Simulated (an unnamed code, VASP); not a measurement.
**Two plane-wave programs on BaTe**

```
CELL_PARAMETERS angstrom
0.00000 3.43258 3.43258
3.43258 0.00000 3.43258
3.43258 3.43258 0.00000
ATOMIC_POSITIONS crystal
Ba 0.00000 0.00000 0.00000
Te 0.50000 0.50000 0.50000
```

Alike in both runs: task single point; functional HSE06; k mesh 4 × 4 × 4; occupations fermi-dirac, width 0.05 eV; no spin polarisation.

|  | VASP | unnamed code |
| --- | --- | --- |
| version | VASP 6.6.1 | unnamed code |
| potentials or method | VASP PAW PBE potentials, release 64 (Ba_sv, Te) | unnamed-code PAW |
| plane-wave cutoff (eV) | 520 | 420 |
| valence electrons in the cell | 16 | 26 |

The unnamed code gave:

```
gap on the k mesh at the Fermi level (eV) : 2.15
least direct gap on the mesh (eV)         : 2.55
pressure (GPa)                            : 2.8
```

Question: Estimate VASP's values.

Answer: gap on the k mesh at the Fermi level (eV): 2.09; least direct gap on the mesh (eV): 2.52; pressure (GPa): 3.1.

The functional is the same, so the differences come from potentials, cutoffs and numerics. VASP's potentials hold 16 valence electrons a cell and the unnamed code's 26, so a difference there can come from the potentials and not from the codes.

Neither program's run includes spin-orbit coupling.

How long it took:

- unnamed code: 26 s of wall time on 1 NVIDIA H100 GPU, with 2 threads of an AMD EPYC 7R13 (Zen 3).

Each time is that of a single run on a shared host, so it is rough. A run may also have computed things that aren't shown. The unnamed code was a development build. These times show the scale of the cost.
